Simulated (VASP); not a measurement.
# MnSi7C8 (F-43m) in VASP: further runs, part 2 of 2

VASP 6.6.1.

### Step 4. Single point, PBEsol+U, collinear spin, ferromagnetic start

File INCAR:

```
PREC = Accurate ; ENCUT = 520
EDIFF = 1E-6 ; ISMEAR = 0
SIGMA = 0.05 ; LREAL = Auto
LASPH = T ; NELM = 150
ALGO = Normal ; ISIF = 2
LWAVE = F ; LCHARG = F
ISPIN = 2 ; MAGMOM = 3 0 0 0 0 0 0 0 0 0 0 0 0 0 0 0
LORBIT = 11 ; LMAXMIX = 4
LDAU = T ; LDAUTYPE = 2
LDAUL = 2 -1 -1 ; LDAUU = 3.5 0 0
LDAUJ = 0 0 0 ; LDAUPRINT = 1
GGA = PS ; NBANDS = 54
```

File KPOINTS:

```
regular mesh
0
Gamma
  3 3 3
```

File POSCAR:

```
MnSi7C8
1.0
    0.0000000000      4.3580000000      4.3580000000
    4.3580000000      0.0000000000      4.3580000000
    4.3580000000      4.3580000000      0.0000000000
Mn Si C
1 7 8
Direct
    0.0000000000      0.0000000000      1.0000000000
    0.9988277849      0.9988277849      0.5011722151
    0.9988277849      0.5011722151      0.9988277849
    0.9988277849      0.5011722151      0.5011722151
    0.5011722151      0.9988277849      0.9988277849
    0.5011722151      0.9988277849      0.5011722151
    0.5011722151      0.5011722151      0.9988277849
    0.5000000000      0.5000000000      0.5000000000
    0.1304116123      0.1304116123      0.1304116123
    0.1304116123      0.1304116123      0.6087651631
    0.1304116123      0.6087651631      0.1304116123
    0.1252462076      0.6249179308      0.6249179308
    0.6087651631      0.1304116123      0.1304116123
    0.6249179308      0.1252462076      0.6249179308
    0.6249179308      0.6249179308      0.1252462076
    0.6249179308      0.6249179308      0.6249179308
```

Potentials or basis: VASP PAW PBE potentials, release 64 (Mn_pv, Si, C).

On the command line:

```bash
> cat potpaw_PBE.64/Mn_pv/POTCAR potpaw_PBE.64/Si/POTCAR potpaw_PBE.64/C/POTCAR > POTCAR
> mpirun -np 1 vasp_std > vasp.out
```

OUTCAR:

```text
PREC = Accurate
   ENCUT = 520
   EDIFF = 1E-6
   ISMEAR = 0
   LREAL = Auto
   LASPH = T
   NELM = 150
   ISIF = 2
   ISPIN = 2
   LORBIT = 11
   GGA = PS

 ion  position               nearest neighbor table
   1  0.000  0.000  0.000-  10 1.97  11 1.97  13 1.97   9 1.97   4 3.08   7 3.08   2 3.08   4 3.08
                             6 3.08   2 3.08   3 3.08   5 3.08   5 3.08   6 3.08   7 3.08   3 3.08
   2  0.999  0.999  0.501-   9 1.87  10 1.87  12 1.88  14 1.88   3 3.07   4 3.07   5 3.07   6 3.07
                             1 3.08   8 3.08   8 3.08   1 3.08   6 3.10   3 3.10   5 3.10   4 3.10
   3  0.999  0.501  0.999-   9 1.87  11 1.87  12 1.88  15 1.88   2 3.07   4 3.07   5 3.07   7 3.07
                             1 3.08   8 3.08   8 3.08   1 3.08   4 3.10   7 3.10   2 3.10   5 3.10
   4  0.999  0.501  0.501-  10 1.87  11 1.87  16 1.88  12 1.88   2 3.07   3 3.07   6 3.07   7 3.07
                             8 3.08   8 3.08   1 3.08   1 3.08   6 3.10   3 3.10   7 3.10   2 3.10
   5  0.501  0.999  0.999-   9 1.87  13 1.87  14 1.88  15 1.88   2 3.07   3 3.07   6 3.07   7 3.07
                             1 3.08   8 3.08   8 3.08   1 3.08   6 3.10   3 3.10   2 3.10   7 3.10
   6  0.501  0.999  0.501-  10 1.87  13 1.87  16 1.88  14 1.88   2 3.07   4 3.07   5 3.07   7 3.07
                             8 3.08   8 3.08   1 3.08   1 3.08   5 3.10   4 3.10   7 3.10   2 3.10
[... 689 lines left out ...]
  volume of cell :      165.54
      direct lattice vectors                 reciprocal lattice vectors
     0.000000000  4.358000000  4.358000000    -0.114731528  0.114731528  0.114731528
     4.358000000  0.000000000  4.358000000     0.114731528 -0.114731528  0.114731528
     4.358000000  4.358000000  0.000000000     0.114731528  0.114731528 -0.114731528

 POSITION                                       TOTAL-FORCE (eV/Angst)
 -----------------------------------------------------------------------------------
      0.00000      0.00000      0.00000         0.000000      0.000000      0.000000
      6.53700      6.53700      8.70578         0.000000     -0.000000     -0.003248
      6.53700      8.70578      6.53700         0.000000     -0.003248      0.000000
      4.36822      6.53700      6.53700         0.003248     -0.000000      0.000000
      8.70578      6.53700      6.53700        -0.003248     -0.000000      0.000000
      6.53700      4.36822      6.53700         0.000000      0.003248      0.000000
[... 8 lines left out ...]
      3.26922      3.26922      5.44678         0.000208      0.000208     -0.000208
      5.44678      5.44678      5.44678        -0.000208     -0.000208     -0.000208
 -----------------------------------------------------------------------------------
    total drift:                                0.000002      0.000002      0.000002

  FREE ENERGIE OF THE ION-ELECTRON SYSTEM (eV)
  ---------------------------------------------------
  free  energy   TOTEN  =      -125.6183521017 eV

  energy  without entropy=     -125.6159392211  energy(sigma->0) =     -125.61714566

 total charge

# of ion       s       p       d       tot
------------------------------------------
    1        0.423   6.363   5.075  11.862
    2        0.709   0.984   0.000   1.692
    3        0.709   0.984   0.000   1.692
    4        0.709   0.984   0.000   1.692
    5        0.709   0.984   0.000   1.692
    6        0.709   0.984   0.000   1.692
[... 8 lines left out ...]
   15        0.833   1.704   0.000   2.538
   16        0.833   1.704   0.000   2.538
--------------------------------------------------
tot         12.151  26.677   5.075  43.904

 magnetization (x)

# of ion       s       p       d       tot
------------------------------------------
    1        0.026  -0.004   3.372   3.394
    2        0.006   0.010   0.000   0.016
    3        0.006   0.010   0.000   0.016
    4        0.006   0.010   0.000   0.016
    5        0.006   0.010   0.000   0.016
    6        0.006   0.010   0.000   0.016
[... 8 lines left out ...]
   15       -0.000  -0.002   0.000  -0.002
   16       -0.000  -0.002   0.000  -0.002
--------------------------------------------------
tot          0.044  -0.419   3.372   2.997
```

OSZICAR:

```text
N       E                     dE             d eps       ncg     rms          rms(c)
DAV:   1     0.381650563081E+03    0.38165E+03   -0.33971E+04   912   0.128E+03
DAV:   2    -0.104367561419E+03   -0.48602E+03   -0.45542E+03   940   0.288E+02
DAV:   3    -0.143740792916E+03   -0.39373E+02   -0.38580E+02  1072   0.841E+01
DAV:   4    -0.144935370475E+03   -0.11946E+01   -0.11859E+01  1088   0.153E+01
DAV:   5    -0.144969156150E+03   -0.33786E-01   -0.33710E-01  1120   0.251E+00    0.363E+01
DAV:   6    -0.150507217350E+03   -0.55381E+01   -0.23596E+02  1080   0.701E+01    0.721E+01
DAV:   7    -0.123878322403E+03    0.26629E+02   -0.81467E+01  1070   0.964E+01    0.166E+01
DAV:   8    -0.125360828303E+03   -0.14825E+01   -0.10550E+01  1056   0.139E+01    0.614E+00
DAV:   9    -0.125575351410E+03   -0.21452E+00   -0.18441E+00  1200   0.662E+00    0.272E+00
DAV:  10    -0.125613824553E+03   -0.38473E-01   -0.19815E-01  1074   0.253E+00    0.132E+00
DAV:  11    -0.125616705525E+03   -0.28810E-02   -0.19853E-02  1050   0.646E-01    0.595E-01
DAV:  12    -0.125618076133E+03   -0.13706E-02   -0.49281E-03  1184   0.396E-01    0.166E-01
DAV:  13    -0.125618268755E+03   -0.19262E-03   -0.93214E-04  1042   0.178E-01    0.128E-01
DAV:  14    -0.125618340869E+03   -0.72114E-04   -0.15123E-04  1152   0.852E-02    0.577E-02
DAV:  15    -0.125618346185E+03   -0.53158E-05   -0.53668E-05  1168   0.457E-02    0.301E-02
DAV:  16    -0.125618351635E+03   -0.54497E-05   -0.17972E-05  1072   0.242E-02    0.141E-02
DAV:  17    -0.125618352102E+03   -0.46699E-06   -0.31962E-06   800   0.128E-02
   1 F= -.12561835E+03 E0= -.12561715E+03  d E =-.241288E-02  mag=     3.0001
```

It took 1.9 min on 1 thread of Intel Xeon Platinum 8488C (Sapphire Rapids), shared host; peak memory 0.41 GiB.

Results:

```
Free energy                                           : -125.6184 eV
Pressure                                              : 4.5 GPa
Largest force                                         : 0.113 eV/Å
Band gap on the k mesh                                : zero (filled and empty bands overlap)
Net moment                                            : 3.00 μB per cell
Site moments                                          : Mn +3.39; Si +0.02, +0.00; C -0.12, -0.00 μB
Valence electrons inside the program's atomic spheres : Mn 11.86; Si 1.69, 1.68; C 2.51, 2.54
```

Forces on the atoms (eV/Å):
```
Mn   0.000  0.000  0.000
Si   0.000  0.000 -0.003
Si   0.000 -0.003  0.000
Si   0.003  0.000  0.000
Si  -0.003  0.000  0.000
Si   0.000  0.003  0.000
Si   0.000  0.000  0.003
Si   0.000  0.000  0.000
C   -0.065 -0.065 -0.065
C    0.065  0.065 -0.065
C    0.065 -0.065  0.065
C    0.000  0.000  0.000
C   -0.065  0.065  0.065
C    0.000  0.000  0.000
C    0.000  0.000  0.000
C    0.000  0.000  0.000
```

Eigenvalues of the final occupation matrices:
```
    site  spin  trace               eigenvalues
site 1 d     1   4.24  0.80 0.80 0.80 0.93 0.93
site 1 d     2   0.86  0.05 0.05 0.25 0.25 0.25
```

Caveat: the k points lie up to 0.42 Å⁻¹ apart; the PAW data sets were made with another functional, which shifts forces and pressure a little; the U is typed as a test and isn't derived for this compound. The state reached can hang on the start; a lower one may exist.

### Step 5. Single point, PBEsol+U, collinear spin

File INCAR:

```
SYSTEM = MnSi7C8
PREC = Accurate
ENCUT = 520
EDIFF = 1E-6
ISMEAR = 0
SIGMA = 0.05
LREAL = Auto
LASPH = .TRUE.
NELM = 150
ALGO = Normal
ISIF = 2
LWAVE = .FALSE.
LCHARG = .FALSE.
ISPIN = 2
MAGMOM = 3.33 0.01 0.01 0.01 0.01 0.01 0.01 0 -0.15 -0.15 -0.15 0 -0.15 0 0 0
LORBIT = 11
LMAXMIX = 4
LDAU = .TRUE.
LDAUTYPE = 2
LDAUL = 2 -1 -1
LDAUU = 3.5 0 0
LDAUJ = 0 0 0
LDAUPRINT = 1
GGA = PS
NBANDS = 54
```

File KPOINTS:

```
Automatic mesh
0
G
  3 3 3
  0 0 0
```

POSCAR is that of step 4.

On the command line:

```bash
> cat potpaw_PBE.64/Mn_pv/POTCAR potpaw_PBE.64/Si/POTCAR potpaw_PBE.64/C/POTCAR > POTCAR
> mpirun -np 1 vasp_std > vasp.out
```

Run time: 1.9 min. Hardware: 1 thread of Intel Xeon Platinum 8488C (Sapphire Rapids), shared host; peak memory 0.41 GiB.

The run converged. Its results:

```yaml
Free_energy: -125.6184 eV
Pressure: 4.5 GPa
Largest_force: 0.113 eV/Å
Band_gap_on_the_k_mesh: zero (filled and empty bands overlap)
Net_moment: 3.00 μB per cell
Site_moments: Mn +3.39; Si +0.02, +0.00; C -0.12, -0.00 μB
Valence_electrons_inside_the_program's_atomic_spheres: Mn 11.86; Si 1.69, 1.68; C 2.51, 2.54
```

Forces on the atoms (eV/Å):
```
Mn   0.000  0.000  0.000
Si   0.000  0.000 -0.003
Si   0.000 -0.003  0.000
Si   0.003  0.000  0.000
Si  -0.003  0.000  0.000
Si   0.000  0.003  0.000
Si   0.000  0.000  0.003
Si   0.000  0.000  0.000
C   -0.065 -0.065 -0.065
C    0.065  0.065 -0.065
C    0.065 -0.065  0.065
C    0.000  0.000  0.000
C   -0.065  0.065  0.065
C    0.000  0.000  0.000
C    0.000  0.000  0.000
C    0.000  0.000  0.000
```

Levels at points of the mesh, in eV from the Fermi level:
Spin up:
```
           k point  band 34  band 35  band 36  band 37  band 38  band 39  band 40  band 41  band 42  band 43
(0.00, 0.00, 0.00)    -1.44    -1.04    -1.04    -1.04     0.64     0.64     0.64     2.20     2.20     2.20
```
Spin down:
```tsv
k point	band 33	band 34	band 35	band 36	band 37	band 38
(0.00, 0.00, 0.00)	-0.97	-0.97	-0.97	0.76	0.76	0.76
```

Eigenvalues of the final occupation matrices:
| site | spin | trace | eigenvalues |
| --- | --- | --- | --- |
| site 1 d | 1 | 4.24 | 0.80 0.80 0.80 0.93 0.93 |
| site 1 d | 2 | 0.86 | 0.05 0.05 0.25 0.25 0.25 |

Caveat: the k points lie up to 0.42 Å⁻¹ apart; the PAW data sets were made with another functional, which shifts forces and pressure a little; the U is typed as a test and isn't derived for this compound.
